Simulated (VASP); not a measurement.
# Pb in VASP: notebook

Runs on Pb. Level: PBE. Tasks: single point.

Everything below comes from runs of VASP 6.6.1. Logs are shortened: lines on timing, memory, paths and dates and some standing lists are left out, and cuts for length are marked.

### 1 The cell of the first run

The cell holds a slab with vacuum, 5 atoms: a = 3.563 Å, b = 3.563 Å, c = 27.637 Å, α = 90.00°, β = 90.00°, γ = 120.00°.

### 2 Single point, PBE

Input file INCAR:

```
SYSTEM = Pb
PREC = Accurate
ENCUT = 520
EDIFF = 1E-7
ISMEAR = -1
SIGMA = 0.08
LREAL = .FALSE.
LASPH = .TRUE.
NELM = 60
ALGO = Normal
ISIF = 2
LWAVE = .FALSE.
LCHARG = .TRUE.
LDIPOL = .TRUE.
IDIPOL = 3
DIPOL = 0.5 0.5 0.500
GGA = PE
LELF = .TRUE.
LVHAR = .TRUE.
LVACPOTAV = .TRUE.
NBANDS = 43
```

Input file KPOINTS:

```
regular mesh
0
G
  12 12 1
  0 0 0
```

Input file POSCAR:

```
Pb
1.0
    3.5630884189      0.0000000000      0.0000000000
   -1.7815442094      3.0857250867      0.0000000000
    0.0000000000      0.0000000000     27.6370000000
Pb
5
Direct
    0.8333333333      0.1666666667      0.2958165965
    0.1666666667      0.8333333333      0.3943969012
    0.5000000000      0.5000000000      0.5000000014
    0.8333333333      0.1666666667      0.6056030995
    0.1666666667      0.8333333333      0.7041834014
```

Potentials or basis: VASP PAW PBE potentials, release 64 (Pb_d).

Run with:

```sh
$ cat potpaw_PBE.64/Pb_d/POTCAR > POTCAR
$ mpirun -np 1 vasp_std > vasp.out
```

OUTCAR:

```text
SYSTEM = Pb
   PREC = Accurate
   ENCUT = 520
   EDIFF = 1E-7
   ISMEAR = -1
   LREAL = .FALSE.
   LASPH = .TRUE.
   NELM = 60
   ISIF = 2
   GGA = PE

 ion  position               nearest neighbor table
   1  0.833  0.167  0.296-   2 3.41   2 3.41   2 3.41
   2  0.167  0.833  0.394-   1 3.41   1 3.41   1 3.41   3 3.57   3 3.57   3 3.57
   3  0.500  0.500  0.500-   4 3.57   4 3.57   4 3.57   2 3.57   2 3.57   2 3.57
   4  0.833  0.167  0.606-   5 3.41   5 3.41   5 3.41   3 3.57   3 3.57   3 3.57
   5  0.167  0.833  0.704-   4 3.41   4 3.41   4 3.41

  LATTYP: Found a hexagonal cell.
 ALAT       =     3.5630884189
 C/A-ratio  =     7.7564732476

  Lattice vectors:

 A1 = (   3.5630884189,   0.0000000000,   0.0000000000)
 A2 = (  -1.7815442094,   3.0857250867,   0.0000000000)
 A3 = (   0.0000000000,   0.0000000000,  27.6370000000)

Analysis of symmetry for initial positions (statically):
=====================================================================
 Subroutine PRICEL returns:
 Original cell was already a primitive cell.

 Routine SETGRP: Setting up the symmetry group for a
 hexagonal supercell.

 Subroutine GETGRP returns: Found 12 space group operations
 (whereof  4 operations were pure point group operations)
 out of a pool of 24 trial point group operations.

The static configuration has the point symmetry C_2h.
 The point group associated with its full space group is D_3d.

Analysis of symmetry for dynamics (positions and initial velocities):
=====================================================================
 Subroutine PRICEL returns:
 Original cell was already a primitive cell.

 Routine SETGRP: Setting up the symmetry group for a
 hexagonal supercell.

 Subroutine GETGRP returns: Found 12 space group operations
 (whereof  4 operations were pure point group operations)
 out of a pool of 24 trial point group operations.

The dynamic configuration has the point symmetry C_2h.
 The point group associated with its full space group is D_3d.

 Subroutine INISYM returns: Found 12 space group operations
 (whereof  4 operations are pure point group operations),
 and found     1 'primitive' translations

----------------------------------------------------------------------------------------

                                     Primitive cell

  volume of cell :     303.8608

  direct lattice vectors                    reciprocal lattice vectors
     3.563088419  0.000000000  0.000000000     0.280655398  0.162036470  0.000000000
    -1.781544209  3.085725087  0.000000000     0.000000000  0.324072940  0.000000000
     0.000000000  0.000000000 27.637000000     0.000000000  0.000000000  0.036183377

  length of vectors
     3.563088419  3.563088419 27.637000000     0.324072940  0.324072940  0.036183377

  position of ions in fractional coordinates (direct lattice)
     0.833333333  0.166666667  0.295816597
     0.166666667  0.833333333  0.394396901
     0.500000000  0.500000000  0.500000001
     0.833333333  0.166666667  0.605603100
     0.166666667  0.833333333  0.704183401

  ion indices of the primitive-cell ions
   primitive index   ion index
                 1           1
                 2           2
                 3           3
                 4           4
                 5           5

----------------------------------------------------------------------------------------

 KPOINTS: regular mesh

Automatic generation of k-mesh.
 Grid dimensions read from file:
 generate k-points for:   12   12    1

 Generating k-lattice:

  Cartesian coordinates                     Fractional coordinates (reciprocal lattice)
     0.023387950  0.013503039  0.000000000     0.083333333 -0.000000000  0.000000000
     0.000000000  0.027006078  0.000000000     0.000000000  0.083333333  0.000000000
     0.000000000  0.000000000  0.036183377     0.000000000  0.000000000  1.000000000

  Length of vectors
     0.027006078  0.027006078  0.036183377

  Shift w.r.t. Gamma in fractional coordinates (k-lattice)
     0.000000000  0.000000000  0.000000000

 Subroutine IBZKPT returns following result:
 ===========================================

 Found     19 irreducible k-points:

 Following reciprocal coordinates:
            Coordinates               Weight
  0.000000  0.000000  0.000000      1.000000
  0.083333 -0.000000  0.000000      6.000000
  0.166667 -0.000000  0.000000      6.000000
  0.250000 -0.000000  0.000000      6.000000
  0.333333  0.000000  0.000000      6.000000
  0.416667 -0.000000  0.000000      6.000000
[... 11 lines left out ...]
  0.333333  0.250000  0.000000     12.000000
  0.333333  0.333333  0.000000      2.000000
   k-points           NKPTS =     19   k-points in BZ     NKDIM =     19   number of bands    NBANDS=     43
   number of dos      NEDOS =    301   number of ions     NIONS =      5
   total plane-waves  NPLWV = 164640
   dimension x,y,z NGX =    28 NGY =   28 NGZ =  210
   dimension x,y,z NGXF=    56 NGYF=   56 NGZF=  420
   ions per type =               5
   NGX,Y,Z   is equivalent  to a cutoff of  13.06, 13.06, 12.63 a.u.
   NGXF,Y,Z  is equivalent  to a cutoff of  26.13, 26.13, 25.26 a.u.
 SYSTEM =  Pb
   PREC   = accura    normal or accurate (medium, high low for compatibility)
   ISTART =      0    job   : 0-new  1-cont  2-samecut
   ICHARG =      2    charge: 1-file 2-atom 10-const
   ISPIN  =      1    spin polarized calculation?
   LNONCOLLINEAR =      F non collinear calculations
   LSORBIT =      F    spin-orbit coupling
   LASPH  =      T    aspherical Exc in radial PAW
   ENCUT  =  520.0 eV  38.22 Ry    6.18 a.u.   6.62  6.62 51.39*2*pi/ulx,y,z
   NELM   =     60;   NELMIN=  2; NELMDL= -5     # of ELM steps
   EDIFF  = 0.1E-06   stopping-criterion for ELM
   LREAL  =      F    real-space projection
   EDIFFG = 0.1E-05   stopping-criterion for IOM
   NSW    =      0    number of steps for IOM
   IBRION =     -1    ionic relax: 0-MD 1-quasi-New 2-CG
   NFREE  =      0    steps in history (QN), initial steepest desc. (CG)
   ISIF   =      2    stress and relaxation
   ISYM   =      2    0-nonsym 1-usesym 2-fastsym
   POTIM  = 0.5000    time-step for ionic-motion
   TEBEG  =    0.0;   TEEND  =   0.0 temperature during run
   PSTRESS=    0.0 pullay stress
   NELECT =      70.0000    total number of electrons
   NUPDOWN=      -1.0000    fix difference up-down
   EMIN   =  10.00;   EMAX   =-10.00  energy-range for DOS
   EFERMI =   0.00;   METHOD = LEGACY
   ISMEAR =    -1;   SIGMA  =   0.08  broadening in eV -4-tet -1-fermi 0-gaus
   EFERMI_NEDOS =   21; number of points for ismear=-14 and -15
   IALGO  =     38    algorithm
   IMIX   =      4    mixing-type and parameters
     AMIX     =   0.40;   BMIX     =  1.00
     AMIX_MAG =   1.60;   BMIX_MAG =  1.00
  volume/ion in A,a.u.               =      60.77       410.11
  Fermi-wavevector in a.u.,A,eV,Ry     =   1.003574  1.896479 13.703246  1.007160
  Thomas-Fermi vector in A             =   2.136134
   LORBIT       =      0    0 simple, 1 ext, 2 COOP (PROOUT), +10 PAW based schemes
   GGA     = PE    functional components
   LHFCALC =     F    Hartree Fock is set to
   AEXX    =    0.0000 exact exchange contribution
   IVDW    =     0    specifies the selected vdW correction
   LEPSILON=     F    determine dielectric tensor
   LRPA    =     F    only Hartree local field effects (RPA)
 non-spin polarized calculation
  energy-cutoff  :      520.00
  volume of cell :      303.86
 maximum number of plane-waves:      8271
 NGX is ok and might be reduce to    28

 dipolmoment           0.000000      0.000000      0.000000 electrons x Angstroem

 number of electron      70.0000006 magnetization

 dipolmoment           0.000000      0.000000     -0.000000 electrons x Angstroem

 Free energy of the ion-electron system (eV)
  ---------------------------------------------------
  ext. energy  EPLUGINS =         0.00000000
  ---------------------------------------------------
  free energy    TOTEN  =       -17.45017611 eV

  energy without entropy =      -17.37852294  energy(sigma->0) =      -17.41434952

 E-fermi :   1.8578     XC(G=0):  -5.6943

 val. band max:        1.8474554539   @ k =   0.3333   0.3333   0.0000
 cond. band min:       1.8667548227   @ k =   0.0000   0.0000   0.0000
 fundamental gap:      0.0192993688
 Fermi energy:         1.8577502968

 k-point     1 :       0.0000    0.0000    0.0000
  band No.  band energies     occupation
      1     -15.3224      2.00000
      2     -15.2831      2.00000
      3     -15.2831      2.00000
      4     -15.2775      2.00000
      5     -15.2773      2.00000
      6     -15.2337      2.00000
[... 35 lines left out ...]
     42       7.3518      0.00000
     43       7.8686      0.00000

 k-point     2 :       0.0833   -0.0000    0.0000
  band No.  band energies     occupation
      1     -15.3170      2.00000
      2     -15.2856      2.00000
      3     -15.2748      2.00000
      4     -15.2742      2.00000
      5     -15.2703      2.00000
      6     -15.2336      2.00000
[... 35 lines left out ...]
     42       6.9467      0.00000
     43       7.0046      0.00000

 k-point     3 :       0.1667   -0.0000    0.0000
  band No.  band energies     occupation
      1     -15.3213      2.00000
      2     -15.2834      2.00000
      3     -15.2821      2.00000
      4     -15.2708      2.00000
      5     -15.2397      2.00000
      6     -15.2347      2.00000
[... 35 lines left out ...]
     42       6.1625      0.00000
     43       6.2055      0.00000

 k-point     4 :       0.2500   -0.0000    0.0000
  band No.  band energies     occupation
      1     -15.3437      2.00000
      2     -15.3031      2.00000
      3     -15.2967      2.00000
      4     -15.2634      2.00000
      5     -15.2499      2.00000
      6     -15.2392      2.00000
[... 633 lines left out ...]
     42       3.7441      0.00000
     43       4.6698      0.00000

 k-point    18 :       0.3333    0.2500    0.0000
  band No.  band energies     occupation
      1     -15.3233      2.00000
      2     -15.2953      2.00000
      3     -15.2798      2.00000
      4     -15.2717      2.00000
      5     -15.2518      2.00000
      6     -15.2490      2.00000
[... 35 lines left out ...]
     42       4.2212      0.00000
     43       4.3329      0.00000

 k-point    19 :       0.3333    0.3333    0.0000
  band No.  band energies     occupation
      1     -15.3021      2.00000
      2     -15.3021      2.00000
      3     -15.2980      2.00000
      4     -15.2715      2.00000
      5     -15.2402      2.00000
      6     -15.2402      2.00000
[... 35 lines left out ...]
     42       4.0892      0.00000
     43       4.5130      0.00000

------------------------ aborting loop because EDIFF is reached ----------------------------------------

  FORCE on cell =-STRESS in cart. coord.  units (eV):
  Direction    XX          YY          ZZ          XY          YZ          ZX
  --------------------------------------------------------------------------------------
  -------------------------------------------------------------------------------------
  Total        0.0306379      0.0306379     -0.0693157      0.0000000      0.0000000     -0.0000000
  in kB        0.1615455      0.1615455     -0.3654835      0.0000000      0.0000000     -0.0000000
  external PRESSURE =      -0.0141308 kB  Pullay stress =       0.0000000 kB

 VOLUME and BASIS-vectors are now :
 -----------------------------------------------------------------------------
  energy-cutoff  :      520.00
  volume of cell :      303.86
      direct lattice vectors                 reciprocal lattice vectors
     3.563088419  0.000000000  0.000000000     0.280655398  0.162036470  0.000000000
    -1.781544209  3.085725087  0.000000000     0.000000000  0.324072940  0.000000000
     0.000000000  0.000000000 27.637000000     0.000000000  0.000000000  0.036183377

 POSITION                                       TOTAL-FORCE (eV/Angst)
 -----------------------------------------------------------------------------------
      2.67232      0.51429      8.17548        -0.000000     -0.000000      0.003541
     -0.89077      2.57144     10.89995         0.000000      0.000000     -0.007213
      0.89077      1.54286     13.81850         0.000000     -0.000000      0.000000
      2.67232      0.51429     16.73705        -0.000000      0.000000      0.007213
     -0.89077      2.57144     19.46152         0.000000     -0.000000     -0.003541
 -----------------------------------------------------------------------------------
    total drift:                               -0.000001      0.000000     -0.000001

  FREE ENERGIE OF THE ION-ELECTRON SYSTEM (eV)
  ---------------------------------------------------
  free  energy   TOTEN  =       -17.4501761056 eV

  energy  without entropy=      -17.3785229425  energy(sigma->0) =      -17.41434952

 vacuum level on the upper side and lower side of the slab         5.473         5.473
```

Run time: 7.5 min. Hardware: 1 thread of AMD EPYC 7R13 (Zen 3), shared host; peak memory 0.46 GiB.

Results:

```yaml
Free_energy: -17.4502 eV
Largest_force: 0.007 eV/Å
Band_gap_on_the_k_mesh: zero (bands 35 and 36 overlap by 4.88 eV)
```

Forces in eV/Å, atoms in the order of the input:
```
Pb   0.000  0.000  0.004
Pb   0.000  0.000 -0.007
Pb   0.000  0.000  0.000
Pb   0.000  0.000  0.007
Pb   0.000  0.000 -0.004
```

Caveat: spin-orbit coupling is left out, which moves the levels of the heavy elements.

### 3 Single point, PBE

Input file INCAR:

```
PREC = Accurate
ENCUT = 520
EDIFF = 1E-6
ISMEAR = -1
SIGMA = 0.08
LREAL = False
LASPH = True
NELM = 100
ALGO = Normal
ISIF = 2
LWAVE = False
LCHARG = False
LDIPOL = True
IDIPOL = 3
DIPOL = 0.5 0.5 0.500
GGA = PE
NBANDS = 43
```

Input file KPOINTS:

```
regular mesh
0
Gamma
  12 12 1
```

POSCAR is that of step 2.

Potentials or basis: VASP PAW PBE potentials, release 64 (Pb_d).

Run with:

```sh
$ cat potpaw_PBE.64/Pb_d/POTCAR > POTCAR
$ mpirun -np 1 vasp_std > vasp.out
```

It took 8.9 min on 1 thread of AMD EPYC 7R13 (Zen 3), shared host; peak memory 0.46 GiB.

Results (log left out):

```yaml
Free_energy: -17.4502 eV
Largest_force: 0.007 eV/Å
Band_gap_on_the_k_mesh: zero (bands 35 and 36 overlap by 4.88 eV)
```

Forces on the atoms (eV/Å):
```
Pb   0.000  0.000  0.004
Pb   0.000  0.000 -0.007
Pb   0.000  0.000  0.000
Pb   0.000  0.000  0.007
Pb   0.000  0.000 -0.004
```

Levels at points of the mesh, in eV from the Fermi level:
```csv
k point,band 32,band 33,band 34,band 35,band 36,band 37,band 38,band 39
"(0.00, 0.00, 0.00)",-2.05,0.01,2.08,3.24,3.54,4.77,4.88,5.24
"(0.50, 0.00, 0.00)",-3.27,-2.84,-2.38,-2.21,0.74,0.95,1.61,1.98
```

Caveat: spin-orbit coupling is left out, which moves the levels of the heavy elements.

### 4 Single point, PBE

Input file INCAR:

```
  PREC = Accurate
  ENCUT = 520
  EDIFF = 1E-6
  ISMEAR = -1
  SIGMA = 0.08
  LREAL = F
  LASPH = T
  NELM = 80
  ALGO = Normal
  ISIF = 2
  LWAVE = F
  LCHARG = F
  LDIPOL = T
  IDIPOL = 3
  DIPOL = 0.5 0.5 0.500
  GGA = PE
  NBANDS = 43
  EFIELD = -0.5
```

KPOINTS is that of step 3.

POSCAR is that of step 3.

Potentials or basis: VASP PAW PBE potentials, release 64 (Pb_d).

Run with:

```sh
$ cat potpaw_PBE.64/Pb_d/POTCAR > POTCAR
$ mpirun -np 1 vasp_std > vasp.out
```

OUTCAR:

```text
PREC = Accurate
   ENCUT = 520
   EDIFF = 1E-6
   ISMEAR = -1
   LREAL = F
   LASPH = T
   NELM = 80
   ISIF = 2
   GGA = PE

 ion  position               nearest neighbor table
   1  0.833  0.167  0.296-   2 3.41   2 3.41   2 3.41
   2  0.167  0.833  0.394-   1 3.41   1 3.41   1 3.41   3 3.57   3 3.57   3 3.57
   3  0.500  0.500  0.500-   4 3.57   4 3.57   4 3.57   2 3.57   2 3.57   2 3.57
   4  0.833  0.167  0.606-   5 3.41   5 3.41   5 3.41   3 3.57   3 3.57   3 3.57
   5  0.167  0.833  0.704-   4 3.41   4 3.41   4 3.41

  LATTYP: Found a hexagonal cell.
 ALAT       =     3.5630884189
 C/A-ratio  =     7.7564732476

  Lattice vectors:

 A1 = (   3.5630884189,   0.0000000000,   0.0000000000)
 A2 = (  -1.7815442094,   3.0857250867,   0.0000000000)
 A3 = (   0.0000000000,   0.0000000000,  27.6370000000)

Analysis of symmetry for initial positions (statically):
=====================================================================
 Subroutine PRICEL returns:
 Original cell was already a primitive cell.

[... 180 lines left out ...]
 fundamental gap:      0.0281896586
 Fermi energy:         1.8326324958

 k-point     1 :       0.0000    0.0000    0.0000
  band No.  band energies     occupation
      1     -15.3460      2.00000
      2     -15.3084      2.00000
      3     -15.3070      2.00000
      4     -15.3070      2.00000
      5     -15.2944      2.00000
      6     -15.2595      2.00000
[... 863 lines left out ...]
     42       4.0903      0.00000
     43       4.4892      0.00000

------------------------ aborting loop because EDIFF is reached ----------------------------------------

 vacuum level on the upper side and lower side of the slab       (xc-potential included)         2.948        -3.352

  FORCE on cell =-STRESS in cart. coord.  units (eV):
  Direction    XX          YY          ZZ          XY          YZ          ZX
  --------------------------------------------------------------------------------------
  -------------------------------------------------------------------------------------
  Total        0.0719492      0.0719492     -0.1176948      0.0000000     -0.0000000      0.0000000
  in kB        0.3793690      0.3793690     -0.6205736      0.0000000     -0.0000000      0.0000000
  external PRESSURE =       0.0460548 kB  Pullay stress =       0.0000000 kB

 VOLUME and BASIS-vectors are now :
 -----------------------------------------------------------------------------
  energy-cutoff  :      520.00
  volume of cell :      303.86
      direct lattice vectors                 reciprocal lattice vectors
     3.563088419  0.000000000  0.000000000     0.280655398  0.162036470  0.000000000
    -1.781544209  3.085725087  0.000000000     0.000000000  0.324072940  0.000000000
     0.000000000  0.000000000 27.637000000     0.000000000  0.000000000  0.036183377

 POSITION                                       TOTAL-FORCE (eV/Angst)
 -----------------------------------------------------------------------------------
      2.67232      0.51429      8.17548        -0.000000      0.000000      0.002081
     -0.89077      2.57144     10.89995         0.000000     -0.000000     -0.017784
      0.89077      1.54286     13.81850         0.000000     -0.000000      0.006362
      2.67232      0.51429     16.73705        -0.000000     -0.000000     -0.008092
     -0.89077      2.57144     19.46152         0.000000     -0.000000      0.017433
 -----------------------------------------------------------------------------------
    total drift:                               -0.000001      0.000000     -0.000260

  FREE ENERGIE OF THE ION-ELECTRON SYSTEM (eV)
  ---------------------------------------------------
  free  energy   TOTEN  =       -17.5626187615 eV

  energy  without entropy=      -17.4905918670  energy(sigma->0) =      -17.52660531

 vacuum level on the upper side and lower side of the slab         8.399         2.234
```

Run time: 13 min. Hardware: 1 thread of AMD EPYC 7R13 (Zen 3), shared host; peak memory 0.46 GiB.

Results:

```yaml
Free_energy: -17.5626 eV
Largest_force: 0.018 eV/Å
Band_gap_on_the_k_mesh: zero (bands 35 and 36 overlap by 3.93 eV)
```

Forces on the atoms (eV/Å):
```
Pb   0.000  0.000  0.002
Pb   0.000  0.000 -0.018
Pb   0.000  0.000  0.006
Pb   0.000  0.000 -0.008
Pb   0.000  0.000  0.017
```

Caveat: spin-orbit coupling is left out, which moves the levels of the heavy elements.

The gap in the log of VASP goes by the Fermi energy; the results here count the filled bands.